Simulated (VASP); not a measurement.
# P (Im-3m) in VASP: further runs

Runs on P. Level: PBEsol+D3(BJ). Tasks: relaxation of cell and atoms.

Program: VASP 6.6.1. These are calculated values, not measurements. Logs are shortened: lines on timing, memory, paths and dates and some standing lists are left out, and cuts for length are marked.

### 1 The cell of the first run

The structure is cubic, space group Im-3m (No. 229). The conventional cell has a = 2.385 Å, b = 2.385 Å, c = 2.385 Å, α = 90.00°, β = 90.00°, γ = 90.00°. P (site symmetry m-3m) has 14 P at 2.07 to 2.38 Å within 2.7 Å.

This isn't the form of P at room conditions, which is orthorhombic.

### 2 Relaxation of cell and atoms, PBEsol+D3(BJ), target pressure 400 GPa, at which the enthalpy is minimised

Input file INCAR:

```
PREC     = Accurate       # precision mode
ENCUT    = 500            # plane-wave cutoff, eV
EDIFF    = 1E-7           # SCF threshold, eV
ISMEAR   = 0              # smearing method
SIGMA    = 0.1            # smearing width, eV
LREAL    = False          # projectors in reciprocal space
LASPH    = True           # aspherical terms in the spheres
NELM     = 120            # most SCF steps
ALGO     = Normal         # electronic algorithm
ISIF     = 3              # what is computed and relaxed
LWAVE    = False          # write WAVECAR
LCHARG   = False          # write CHGCAR
GGA      = PS             # functional
IVDW     = 12             # dispersion correction
IBRION   = 2              # ionic algorithm
NSW      = 70             # ionic steps
EDIFFG   = -0.004         # ionic threshold
PSTRESS  = 4000.0       
GGA_COMPAT= False        
NELMIN   = 4
```

Input file KPOINTS:

```
regular mesh
0
Gamma
  24 24 24
```

Input file POSCAR:

```
P
1.0
   -1.1924306884      1.1924306884      1.1924306884
    1.1924306884     -1.1924306884      1.1924306884
    1.1924306884      1.1924306884     -1.1924306884
P
1
Direct
    0.0000000000      0.0000000000      0.0000000000
```

Potentials or basis: VASP PAW PBE potentials, release 64 (P).

The run is started by

```bash
$ cat potpaw_PBE.64/P/POTCAR > POTCAR
$ mpirun -np 1 vasp_std > vasp.out
```

OUTCAR:

```text
PREC = Accurate
   ENCUT = 500
   EDIFF = 1E-7
   ISMEAR = 0
   LREAL = False
   LASPH = True
   NELM = 120
   ISIF = 3
   GGA = PS
   IVDW = 12
   IBRION = 2
   NSW = 70
   EDIFFG = -0.004
   PSTRESS = 4000.0
   NELMIN = 4
 IVDW          = 12

 ion  position               nearest neighbor table
   1  0.000  0.000  0.000-

  LATTYP: Found a body centered cubic cell.
 ALAT       =     2.3848613768

  Lattice vectors:

 A1 = (  -1.1924306884,   1.1924306884,   1.1924306884)
 A2 = (   1.1924306884,  -1.1924306884,   1.1924306884)
 A3 = (   1.1924306884,   1.1924306884,  -1.1924306884)

Analysis of symmetry for initial positions (statically):
=====================================================================
 Subroutine PRICEL returns:
 Original cell was already a primitive cell.

 Routine SETGRP: Setting up the symmetry group for a
 body centered cubic supercell.

 Subroutine GETGRP returns: Found 48 space group operations
 (whereof 48 operations were pure point group operations)
 out of a pool of 48 trial point group operations.

The static configuration has the point symmetry O_h .

Analysis of symmetry for dynamics (positions and initial velocities):
=====================================================================
 Subroutine PRICEL returns:
 Original cell was already a primitive cell.

 Routine SETGRP: Setting up the symmetry group for a
 body centered cubic supercell.

 Subroutine GETGRP returns: Found 48 space group operations
 (whereof 48 operations were pure point group operations)
 out of a pool of 48 trial point group operations.

The dynamic configuration has the point symmetry O_h .

 Subroutine INISYM returns: Found 48 space group operations
 (whereof 48 operations are pure point group operations),
 and found     1 'primitive' translations

----------------------------------------------------------------------------------------

                                     Primitive cell

  volume of cell :       6.7820

  direct lattice vectors                    reciprocal lattice vectors
    -1.192430688  1.192430688  1.192430688     0.000000000  0.419311583  0.419311583
     1.192430688 -1.192430688  1.192430688     0.419311583  0.000000000  0.419311583
     1.192430688  1.192430688 -1.192430688     0.419311583  0.419311583  0.000000000

  length of vectors
     2.065350537  2.065350537  2.065350537     0.592996128  0.592996128  0.592996128

  position of ions in fractional coordinates (direct lattice)
     0.000000000  0.000000000  0.000000000

  ion indices of the primitive-cell ions
   primitive index   ion index
                 1           1

----------------------------------------------------------------------------------------

 KPOINTS: regular mesh

Automatic generation of k-mesh.
 Grid dimensions read from file:
 generate k-points for:   24   24   24

 Generating k-lattice:

  Cartesian coordinates                     Fractional coordinates (reciprocal lattice)
     0.000000000  0.017471316  0.017471316     0.041666667  0.000000000  0.000000000
     0.017471316  0.000000000  0.017471316     0.000000000  0.041666667  0.000000000
     0.017471316  0.017471316  0.000000000     0.000000000  0.000000000  0.041666667

  Length of vectors
     0.024708172  0.024708172  0.024708172

  Shift w.r.t. Gamma in fractional coordinates (k-lattice)
     0.000000000  0.000000000  0.000000000

 Subroutine IBZKPT returns following result:
 ===========================================

 Found    413 irreducible k-points:

 Following reciprocal coordinates:
            Coordinates               Weight
  0.000000  0.000000  0.000000      1.000000
  0.041667  0.000000  0.000000     12.000000
  0.083333  0.000000  0.000000     12.000000
  0.125000  0.000000  0.000000     12.000000
  0.166667  0.000000  0.000000     12.000000
  0.208333  0.000000  0.000000     12.000000
[... 16 lines left out ...]
  0.416667  0.041667 -0.000000     48.000000
  0.458333  0.041667  0.000000     48.000000
 [... further k-points ...]
   k-points           NKPTS =    413   k-points in BZ     NKDIM =    413   number of bands    NBANDS=      6
   number of dos      NEDOS =    301   number of ions     NIONS =      1
   total plane-waves  NPLWV =   4096
   dimension x,y,z NGX =    16 NGY =   16 NGZ =   16
   dimension x,y,z NGXF=    32 NGYF=   32 NGZF=   32
   ions per type =               1
   NGX,Y,Z   is equivalent  to a cutoff of  12.88, 12.88, 12.88 a.u.
   NGXF,Y,Z  is equivalent  to a cutoff of  25.76, 25.76, 25.76 a.u.
 SYSTEM =  unknown system
   PREC   = accura    normal or accurate (medium, high low for compatibility)
   ISTART =      0    job   : 0-new  1-cont  2-samecut
   ICHARG =      2    charge: 1-file 2-atom 10-const
   ISPIN  =      1    spin polarized calculation?
   LNONCOLLINEAR =      F non collinear calculations
   LSORBIT =      F    spin-orbit coupling
   LASPH  =      T    aspherical Exc in radial PAW
   ENCUT  =  500.0 eV  36.75 Ry    6.06 a.u.   3.77  3.77  3.77*2*pi/ulx,y,z
   NELM   =    120;   NELMIN=  4; NELMDL= -5     # of ELM steps
   EDIFF  = 0.1E-06   stopping-criterion for ELM
   LREAL  =      F    real-space projection
   EDIFFG = -.4E-02   stopping-criterion for IOM
   NSW    =     70    number of steps for IOM
   IBRION =      2    ionic relax: 0-MD 1-quasi-New 2-CG
   NFREE  =      1    steps in history (QN), initial steepest desc. (CG)
   ISIF   =      3    stress and relaxation
   ISYM   =      2    0-nonsym 1-usesym 2-fastsym
   POTIM  = 0.5000    time-step for ionic-motion
   TEBEG  =    0.0;   TEEND  =   0.0 temperature during run
   PSTRESS= 4000.0 pullay stress
   NELECT =       5.0000    total number of electrons
   NUPDOWN=      -1.0000    fix difference up-down
   EMIN   =  10.00;   EMAX   =-10.00  energy-range for DOS
   EFERMI =   0.00;   METHOD = LEGACY
   ISMEAR =     0;   SIGMA  =   0.10  broadening in eV -4-tet -1-fermi 0-gaus
   EFERMI_NEDOS =   21; number of points for ismear=-14 and -15
   IALGO  =     38    algorithm
   IMIX   =      4    mixing-type and parameters
     AMIX     =   0.40;   BMIX     =  1.00
     AMIX_MAG =   1.60;   BMIX_MAG =  1.00
  volume/ion in A,a.u.               =       6.78        45.77
  Fermi-wavevector in a.u.,A,eV,Ry     =   1.478921  2.794756 29.758769  2.187208
  Thomas-Fermi vector in A             =   2.593143
   LORBIT       =      0    0 simple, 1 ext, 2 COOP (PROOUT), +10 PAW based schemes
   GGA     = PS    functional components
   LHFCALC =     F    Hartree Fock is set to
   AEXX    =    0.0000 exact exchange contribution
   IVDW    =    12    specifies the selected vdW correction
   LEPSILON=     F    determine dielectric tensor
   LRPA    =     F    only Hartree local field effects (RPA)
 conjugate gradient relaxation of ions
 non-spin polarized calculation
 Gauss-broadening in eV      SIGMA  =   0.10
  energy-cutoff  :      500.00
  volume of cell :        6.78
 maximum number of plane-waves:       180
   NGX =  7   NGY =  7   NGZ =  7

--------------------------------------- Ionic step        1  -------------------------------------------

 number of electron       4.9999999 magnetization

 Free energy of the ion-electron system (eV)
  ---------------------------------------------------
  ext. energy  EPLUGINS =         0.00000000
  ---------------------------------------------------
  free energy    TOTEN  =        -1.46037104 eV

  energy without entropy =       -1.45898626  energy(sigma->0) =       -1.45967865

------------------------ aborting loop because EDIFF is reached ----------------------------------------

 Edisp (eV)   -0.84682

 E8    (eV) :    -0.5036

  FORCE on cell =-STRESS in cart. coord.  units (eV):
  Direction    XX          YY          ZZ          XY          YZ          ZX
  --------------------------------------------------------------------------------------
  -------------------------------------------------------------------------------------
  Total      12.65123    12.65123    12.65123     0.00000    -0.00000    -0.00000
  in kB    2988.71160  2988.71160  2988.71160     0.00000    -0.00000    -0.00000
  external pressure =    -1011.29 kB  Pullay stress =     4000.00 kB
[... 145 lines left out ...]
  enthalpy is  TOTEN    =        14.4442549582 eV   P V=       15.6759483647

--------------------------------------- Ionic step        5  -------------------------------------------

 number of electron       5.0000001 magnetization

 Free energy of the ion-electron system (eV)
  ---------------------------------------------------
  ext. energy  EPLUGINS =         0.00000000
  ---------------------------------------------------
  free energy    TOTEN  =        -0.20160185 eV

  energy without entropy =       -0.20049711  energy(sigma->0) =       -0.20104948

 E-fermi :  26.3052     XC(G=0): -15.4930

 val. band max:       26.2620280526   @ k =  -0.2917   0.4167   0.0417
 cond. band min:      26.3161398785   @ k =   0.2083   0.0833   0.0000
 fundamental gap:      0.0541118259
 Fermi energy:        26.3052375522

 k-point     1 :       0.0000    0.0000    0.0000
  band No.  band energies     occupation
      1      -1.8103      2.00000
      2      41.2925      0.00000
      3      41.2925      0.00000
      4      41.2925      0.00000
      5      46.7713      0.00000
      6      46.7713      0.00000

 k-point     2 :       0.0417    0.0000    0.0000
  band No.  band energies     occupation
      1      -1.7188      2.00000
      2      40.3971      0.00000
      3      40.8765      0.00000
      4      40.9307      0.00000
      5      46.0137      0.00000
      6      46.6557      0.00000
[... 190 lines left out ...]
 k-point    24 :       0.4583    0.0417    0.0000
  band No.  band energies     occupation
      1       9.6217      2.00000
      2      12.5654      2.00000
      3      31.1594      0.00000
      4      33.8651      0.00000
      5      37.7993      0.00000
      6      41.2758      0.00000

 [... further k-points ...]

------------------------ aborting loop because EDIFF is reached ----------------------------------------

 Edisp (eV)   -0.92177

 E8    (eV) :    -0.5482

  FORCE on cell =-STRESS in cart. coord.  units (eV):
  Direction    XX          YY          ZZ          XY          YZ          ZX
  --------------------------------------------------------------------------------------
  -------------------------------------------------------------------------------------
  Total      15.56576    15.56576    15.56576     0.00000    -0.00000     0.00000
  in kB    3999.85477  3999.85477  3999.85477     0.00000    -0.00000     0.00000
  external pressure =       -0.15 kB  Pullay stress =     4000.00 kB
[... 16 lines left out ...]
  FREE ENERGIE OF THE ION-ELECTRON SYSTEM (eV)
  ---------------------------------------------------
  free  energy   TOTEN  =        -1.1233757920 eV

  energy  without entropy=       -1.1222710540  energy(sigma->0) =       -1.12282342

  enthalpy is  TOTEN    =        14.4429522533 eV   P V=       15.5663280453

 reached required accuracy - stopping structural energy minimisation
```

Wall time 23 s (1 thread of Intel Xeon 8481C, shared host); peak memory 0.14 GiB.

Results:

```yaml
Free_energy: -1.1234 eV
Relaxed_volume: 6.24 Å³/atom
Relaxed_cell: a = 2.008 Å, b = 2.008 Å, c = 2.008 Å, α = 109.47°, β = 109.47°, γ = 109.47°
Space_group_after_relaxing_to_0.1_Å: Im-3m (No. 229)
Energy_change_on_relaxing_the_run_minimises_the_enthalpy: +1183.8 meV/atom
Ionic_steps: 5
Pressure_after_relaxing: 400.0 GPa
Band_gap_on_the_k_mesh: zero (an odd number of electrons rules out a gap without spin polarisation)
Dispersion_energy_per_atom: -0.922 eV
```

Step by step:
```csv
step,energy change (eV),largest force (eV/Å),pressure (GPa),volume (Å³)
1,0.0000,0.0000,298.87,6.78
2,19.9988,0.0000,2442.71,3.39
3,0.8566,0.0000,371.58,6.37
4,1.0755,0.0000,390.59,6.28
5,1.1838,0.0000,399.99,6.24
```

Final structure:
```
P
1.0
    -1.15947    1.15947    1.15947
     1.15947   -1.15947    1.15947
     1.15947    1.15947   -1.15947
P
1
Cartesian
  0.0000 0.0000 0.0000
```

Levels at points of the mesh, in eV from the Fermi level:
| k point | band 1 | band 2 | band 3 | band 4 | band 5 | band 6 |
| --- | --- | --- | --- | --- | --- | --- |
| (0.00, 0.00, 0.00) | -28.12 | 14.99 | 14.99 | 14.99 | 20.47 | 20.47 |
| (0.50, 0.00, 0.00) | -16.34 | -14.25 | 5.91 | 7.56 | 10.95 | 14.21 |
| (0.50, 0.50, 0.50) | -4.56 | -4.56 | -4.56 | -3.56 | -3.56 | 6.97 |

Caveat: the cell is relaxed towards a set pressure, so the run minimises the enthalpy, not the energy; the PAW data sets were made with another functional, which shifts forces and pressure a little; an odd number of electrons without spin polarisation forces a metal; a magnetic or distorted state may lie lower.

### 3 Relaxation of cell and atoms, PBEsol+D3(BJ), target pressure 48 GPa, at which the enthalpy is minimised

This run uses another cell than the first one, of 10.22 Å³/atom.

Input file INCAR:

```
ALGO = Normal
EDIFF = 1E-7
EDIFFG = -0.004
ENCUT = 500
GGA = PS
GGA_COMPAT = False
IBRION = 2
ISIF = 3
ISMEAR = 0
IVDW = 12
LASPH = True
LCHARG = False
LREAL = False
LWAVE = False
NELM = 120
NELMIN = 4
NSW = 70
PREC = Accurate
PSTRESS = 480.0
SIGMA = 0.1
```

Input file KPOINTS:

```
k-points
0
Gamma
  24 24 24
```

Input file POSCAR:

```
P
1.0
   -1.3673089489      1.3673089489      1.3673089489
    1.3673089489     -1.3673089489      1.3673089489
    1.3673089489      1.3673089489     -1.3673089489
P
1
Direct
    0.0000000000      0.0000000000      0.0000000000
```

Potentials or basis: VASP PAW PBE potentials, release 64 (P).

The run is started by

```bash
$ cat potpaw_PBE.64/P/POTCAR > POTCAR
$ mpirun -np 1 vasp_std > vasp.out
```

Run time: 29 s. Hardware: 1 thread of Intel Xeon 8481C, shared host; peak memory 0.14 GiB.

It converged, with:

```yaml
Free_energy: -5.3012 eV
Relaxed_volume: 10.23 Å³/atom
Relaxed_cell: a = 2.369 Å, b = 2.369 Å, c = 2.369 Å, α = 109.47°, β = 109.47°, γ = 109.47°
Space_group_after_relaxing_to_0.1_Å: Im-3m (No. 229)
Energy_change_on_relaxing_the_run_minimises_the_enthalpy: -1.0 meV/atom
Ionic_steps: 3
Pressure_after_relaxing: 48.0 GPa
Band_gap_on_the_k_mesh: zero (an odd number of electrons rules out a gap without spin polarisation)
Dispersion_energy_per_atom: -0.560 eV
```

Step by step:
```tsv
step	energy change (eV)	largest force (eV/Å)	pressure (GPa)	volume (Å³)
1	0.0000	0.0000	48.11	10.22
2	-0.0031	0.0000	47.81	10.24
3	-0.0010	0.0000	48.01	10.23
```

Final structure:
```yaml
crystal:
  lattice:
    - [-1.36746, 1.36746, 1.36746]
    - [1.36746, -1.36746, 1.36746]
    - [1.36746, 1.36746, -1.36746]
  atoms:
    - { symbol: P, position: [0.00000, 0.00000, 0.00000] }
```

Levels at points of the mesh, in eV from the Fermi level:
| k point | band 1 | band 2 | band 3 | band 4 | band 5 | band 6 |
| --- | --- | --- | --- | --- | --- | --- |
| (0.00, 0.00, 0.00) | -20.56 | 10.94 | 10.94 | 10.94 | 12.87 | 12.87 |
| (0.50, 0.00, 0.00) | -11.36 | -10.99 | 3.74 | 6.78 | 7.16 | 9.74 |
| (0.50, 0.50, 0.50) | -3.59 | -3.59 | -3.59 | -1.21 | 0.31 | 0.31 |

Caveat: the cell is relaxed towards a set pressure, so the run minimises the enthalpy, not the energy; the PAW data sets were made with another functional, which shifts forces and pressure a little; an odd number of electrons without spin polarisation forces a metal; a magnetic or distorted state may lie lower.

(Continued in part 2 of 2.)

The gap in the log of VASP goes by the Fermi energy; the results here count the filled bands.